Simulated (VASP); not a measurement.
# Fe (Pm-3m) in VASP: single point with LDA

Aim: the single point of Fe with LDA.

All numbers are computed with VASP 6.6.1; they aren't measurements. Logs are shortened: lines on timing, memory, paths and dates and some standing lists are left out, and cuts for length are marked.

## 1. The cell of the first run

The structure is cubic, space group Pm-3m (No. 221). Conventional cell: a = 2.214 Å, b = 2.214 Å, c = 2.214 Å, α = 90.00°, β = 90.00°, γ = 90.00°. Within 2.9 Å of Fe (site symmetry m-3m) lie 6 Fe at 2.21 Å.

## 2. Single point, LDA

File INCAR:

```
SYSTEM = Fe
PREC = Accurate
ENCUT = 520
EDIFF = 1E-6
ISMEAR = -1
SIGMA = 0.13605693000000002
LREAL = .FALSE.
LASPH = .TRUE.
NELM = 100
ALGO = Normal
ISIF = 2
LWAVE = .FALSE.
LCHARG = .FALSE.
NBANDS = 10
```

File KPOINTS:

```
Automatic mesh
0
G
  15 15 15
  0 0 0
```

File POSCAR:

```
Fe
1.0
    2.2138927998      0.0000000000      0.0000000000
    0.0000000000      2.2138927998      0.0000000000
    0.0000000000      0.0000000000      2.2138927998
Fe
1
Direct
    0.0000000000      0.0000000000      0.0000000000
```

Potentials or basis: VASP PAW LDA potentials, release 64 (Fe).

On the command line:

```
cat potpaw_LDA.64/Fe/POTCAR > POTCAR
mpirun -np 1 vasp_std > vasp.out
```

OUTCAR:

```text
SYSTEM = Fe
   PREC = Accurate
   ENCUT = 520
   EDIFF = 1E-6
   ISMEAR = -1
   LREAL = .FALSE.
   LASPH = .TRUE.
   NELM = 100
   ISIF = 2

 ion  position               nearest neighbor table
   1  0.000  0.000  0.000-

  LATTYP: Found a simple cubic cell.
 ALAT       =     2.2138927998

  Lattice vectors:

 A1 = (   2.2138927998,   0.0000000000,   0.0000000000)
 A2 = (   0.0000000000,   2.2138927998,   0.0000000000)
 A3 = (   0.0000000000,   0.0000000000,   2.2138927998)

Analysis of symmetry for initial positions (statically):
=====================================================================
 Subroutine PRICEL returns:
 Original cell was already a primitive cell.

 Routine SETGRP: Setting up the symmetry group for a
 simple cubic supercell.

 Subroutine GETGRP returns: Found 48 space group operations
 (whereof 48 operations were pure point group operations)
 out of a pool of 48 trial point group operations.

The static configuration has the point symmetry O_h .

Analysis of symmetry for dynamics (positions and initial velocities):
=====================================================================
 Subroutine PRICEL returns:
 Original cell was already a primitive cell.

 Routine SETGRP: Setting up the symmetry group for a
 simple cubic supercell.

 Subroutine GETGRP returns: Found 48 space group operations
 (whereof 48 operations were pure point group operations)
 out of a pool of 48 trial point group operations.

The dynamic configuration has the point symmetry O_h .

 Subroutine INISYM returns: Found 48 space group operations
 (whereof 48 operations are pure point group operations),
 and found     1 'primitive' translations

----------------------------------------------------------------------------------------

                                     Primitive cell

  volume of cell :      10.8510

  direct lattice vectors                    reciprocal lattice vectors
     2.213892800  0.000000000  0.000000000     0.451693054  0.000000000  0.000000000
     0.000000000  2.213892800  0.000000000     0.000000000  0.451693054  0.000000000
     0.000000000  0.000000000  2.213892800     0.000000000  0.000000000  0.451693054

  length of vectors
     2.213892800  2.213892800  2.213892800     0.451693054  0.451693054  0.451693054

  position of ions in fractional coordinates (direct lattice)
     0.000000000  0.000000000  0.000000000

  ion indices of the primitive-cell ions
   primitive index   ion index
                 1           1

----------------------------------------------------------------------------------------

 KPOINTS: Automatic mesh

Automatic generation of k-mesh.
 Grid dimensions read from file:
 generate k-points for:   15   15   15

 Generating k-lattice:

  Cartesian coordinates                     Fractional coordinates (reciprocal lattice)
     0.030112870  0.000000000  0.000000000     0.066666667  0.000000000  0.000000000
     0.000000000  0.030112870  0.000000000     0.000000000  0.066666667  0.000000000
     0.000000000  0.000000000  0.030112870     0.000000000  0.000000000  0.066666667

  Length of vectors
     0.030112870  0.030112870  0.030112870

  Shift w.r.t. Gamma in fractional coordinates (k-lattice)
     0.000000000  0.000000000  0.000000000

 Subroutine IBZKPT returns following result:
 ===========================================

 Found    120 irreducible k-points:

 Following reciprocal coordinates:
            Coordinates               Weight
  0.000000  0.000000  0.000000      1.000000
  0.066667  0.000000  0.000000      6.000000
  0.133333  0.000000  0.000000      6.000000
  0.200000  0.000000  0.000000      6.000000
  0.266667  0.000000  0.000000      6.000000
  0.333333  0.000000  0.000000      6.000000
[... 16 lines left out ...]
  0.266667  0.200000  0.000000     24.000000
  0.333333  0.200000  0.000000     24.000000
 [... further k-points ...]
   k-points           NKPTS =    120   k-points in BZ     NKDIM =    120   number of bands    NBANDS=     10
   number of dos      NEDOS =    301   number of ions     NIONS =      1
   total plane-waves  NPLWV =   4096
   dimension x,y,z NGX =    16 NGY =   16 NGZ =   16
   dimension x,y,z NGXF=    32 NGYF=   32 NGZF=   32
   ions per type =               1
   NGX,Y,Z   is equivalent  to a cutoff of  12.01, 12.01, 12.01 a.u.
   NGXF,Y,Z  is equivalent  to a cutoff of  24.03, 24.03, 24.03 a.u.
 SYSTEM =  Fe
   PREC   = accura    normal or accurate (medium, high low for compatibility)
   ISTART =      0    job   : 0-new  1-cont  2-samecut
   ICHARG =      2    charge: 1-file 2-atom 10-const
   ISPIN  =      1    spin polarized calculation?
   LNONCOLLINEAR =      F non collinear calculations
   LSORBIT =      F    spin-orbit coupling
   LASPH  =      T    aspherical Exc in radial PAW
   ENCUT  =  520.0 eV  38.22 Ry    6.18 a.u.   4.12  4.12  4.12*2*pi/ulx,y,z
   NELM   =    100;   NELMIN=  2; NELMDL= -5     # of ELM steps
   EDIFF  = 0.1E-05   stopping-criterion for ELM
   LREAL  =      F    real-space projection
   EDIFFG = 0.1E-04   stopping-criterion for IOM
   NSW    =      0    number of steps for IOM
   IBRION =     -1    ionic relax: 0-MD 1-quasi-New 2-CG
   NFREE  =      0    steps in history (QN), initial steepest desc. (CG)
   ISIF   =      2    stress and relaxation
   ISYM   =      2    0-nonsym 1-usesym 2-fastsym
   POTIM  = 0.5000    time-step for ionic-motion
   TEBEG  =    0.0;   TEEND  =   0.0 temperature during run
   PSTRESS=    0.0 pullay stress
   NELECT =       8.0000    total number of electrons
   NUPDOWN=      -1.0000    fix difference up-down
   EMIN   =  10.00;   EMAX   =-10.00  energy-range for DOS
   EFERMI =   0.00;   METHOD = LEGACY
   ISMEAR =    -1;   SIGMA  =   0.14  broadening in eV -4-tet -1-fermi 0-gaus
   EFERMI_NEDOS =   21; number of points for ismear=-14 and -15
   IALGO  =     38    algorithm
   IMIX   =      4    mixing-type and parameters
     AMIX     =   0.40;   BMIX     =  1.00
     AMIX_MAG =   1.60;   BMIX_MAG =  1.00
  volume/ion in A,a.u.               =      10.85        73.23
  Fermi-wavevector in a.u.,A,eV,Ry     =   1.478932  2.794776 29.759209  2.187240
  Thomas-Fermi vector in A             =   2.593152
   LORBIT       =      0    0 simple, 1 ext, 2 COOP (PROOUT), +10 PAW based schemes
   GGA     = CA    functional components
   LHFCALC =     F    Hartree Fock is set to
   AEXX    =    0.0000 exact exchange contribution
   IVDW    =     0    specifies the selected vdW correction
   LEPSILON=     F    determine dielectric tensor
   LRPA    =     F    only Hartree local field effects (RPA)
 non-spin polarized calculation
  energy-cutoff  :      520.00
  volume of cell :       10.85
 maximum number of plane-waves:       300
   NGX =  9   NGY =  9   NGZ =  9

 number of electron       7.9999986 magnetization

 Free energy of the ion-electron system (eV)
  ---------------------------------------------------
  ext. energy  EPLUGINS =         0.00000000
  ---------------------------------------------------
  free energy    TOTEN  =        -8.41347885 eV

  energy without entropy =       -8.28710693  energy(sigma->0) =       -8.35029289

 E-fermi :   6.4017     XC(G=0): -13.5851

 val. band max:        6.3950590238   @ k =   0.2667   0.0667   0.0000
 cond. band min:       6.4047341590   @ k =   0.4667   0.0667   0.0000
 fundamental gap:      0.0096751352
 Fermi energy:         6.4016862513

 k-point     1 :       0.0000    0.0000    0.0000
  band No.  band energies     occupation
      1      -2.2525      2.00000
      2       2.2146      2.00000
      3       2.2146      2.00000
      4       7.4926      0.00066
      5       7.4926      0.00066
      6       7.4926      0.00066
      7      28.0067      0.00000
      8      28.0067      0.00000
      9      28.0067      0.00000
     10      32.3773      0.00000

 k-point     2 :       0.0667    0.0000    0.0000
  band No.  band energies     occupation
      1      -2.1001      2.00000
      2       2.2437      2.00000
      3       2.3123      2.00000
      4       7.4057      0.00125
      5       7.4057      0.00125
      6       7.4994      0.00063
      7      26.3223      0.00000
      8      28.2243      0.00000
      9      28.2243      0.00000
     10      32.3405      0.00000

 k-point     3 :       0.1333    0.0000    0.0000
  band No.  band energies     occupation
      1      -1.6570      2.00000
      2       2.3266      2.00000
      3       2.5963      2.00000
      4       7.1660      0.00724
      5       7.1660      0.00724
      6       7.5188      0.00054
      7      23.4878      0.00000
      8      28.8582      0.00000
      9      28.8582      0.00000
     10      32.2309      0.00000

 k-point     4 :       0.2000    0.0000    0.0000
  band No.  band energies     occupation
      1      -0.9649      2.00000
      2       2.4509      2.00000
      3       3.0385      2.00000
      4       6.8268      0.08422
      5       6.8268      0.08422
      6       7.5474      0.00044
      7      20.6439      0.00000
      8      29.8599      0.00000
      9      29.8599      0.00000
     10      32.0518      0.00000
[... 222 lines left out ...]
 k-point    22 :       0.2000    0.2000    0.0000
  band No.  band energies     occupation
      1       0.1771      2.00000
      2       2.9243      2.00000
      3       3.6360      2.00000
      4       6.2379      1.53847
      5       6.8343      0.07988
      6       6.9928      0.02561
      7      21.0118      0.00000
      8      22.8969      0.00000
      9      31.6023      0.00000
     10      33.5758      0.00000

 k-point    23 :       0.2667    0.2000    0.0000
  band No.  band energies     occupation
      1       0.8861      2.00000
      2       3.0718      2.00000
      3       4.1074      2.00000
      4       6.1258      1.76731
      5       6.5422      0.52498
      6       6.9808      0.02795
      7      18.8891      0.00000
      8      23.2318      0.00000
      9      32.8336      0.00000
     10      33.6337      0.00000

 k-point    24 :       0.3333    0.2000    0.0000
  band No.  band energies     occupation
      1       1.5980      2.00000
      2       3.1602      2.00000
      3       4.3528      2.00000
      4       6.2252      1.57064
      5       6.5240      0.57839
      6       7.0211      0.02085
      7      16.5263      0.00000
      8      24.2185      0.00000
      9      33.0284      0.00000
     10      34.3022      0.00000

 [... further k-points ...]
[... 5 lines left out ...]
  --------------------------------------------------------------------------------------
  -------------------------------------------------------------------------------------
  Total       -0.0327828     -0.0327828     -0.0327828      0.0000000      0.0000000      0.0000000
  in kB       -4.8404577     -4.8404577     -4.8404577      0.0000000      0.0000000      0.0000000
  external PRESSURE =      -4.8404577 kB  Pullay stress =       0.0000000 kB

 VOLUME and BASIS-vectors are now :
 -----------------------------------------------------------------------------
  energy-cutoff  :      520.00
  volume of cell :       10.85
      direct lattice vectors                 reciprocal lattice vectors
     2.213892800  0.000000000  0.000000000     0.451693054  0.000000000  0.000000000
     0.000000000  2.213892800  0.000000000     0.000000000  0.451693054  0.000000000
     0.000000000  0.000000000  2.213892800     0.000000000  0.000000000  0.451693054

 POSITION                                       TOTAL-FORCE (eV/Angst)
 -----------------------------------------------------------------------------------
      0.00000      0.00000      0.00000         0.000000      0.000000      0.000000
 -----------------------------------------------------------------------------------
    total drift:                                0.000000     -0.000000      0.000000

  FREE ENERGIE OF THE ION-ELECTRON SYSTEM (eV)
  ---------------------------------------------------
  free  energy   TOTEN  =        -8.4134788459 eV

  energy  without entropy=       -8.2871069317  energy(sigma->0) =       -8.35029289
```

Wall time 7.5 s (1 thread of Intel Xeon 8259CL, shared host); peak memory 0.12 GiB.

Results:

* Free energy: -8.4135 eV
* Pressure: -0.5 GPa
* Band gap on the k mesh: zero (band 4 reaches 8.71 eV, above the bottom of band 5 at 5.68 eV)

Levels at points of the mesh, in eV from the Fermi level:
| k point | band 2 | band 3 | band 4 | band 5 | band 6 | band 7 |
| --- | --- | --- | --- | --- | --- | --- |
| (0.00, 0.00, 0.00) | -4.19 | -4.19 | 1.09 | 1.09 | 1.09 | 21.61 |

Caveat: the run has no spin polarisation. Spin polarisation is off, so any magnetic state and its effect on volume and gap are missing.
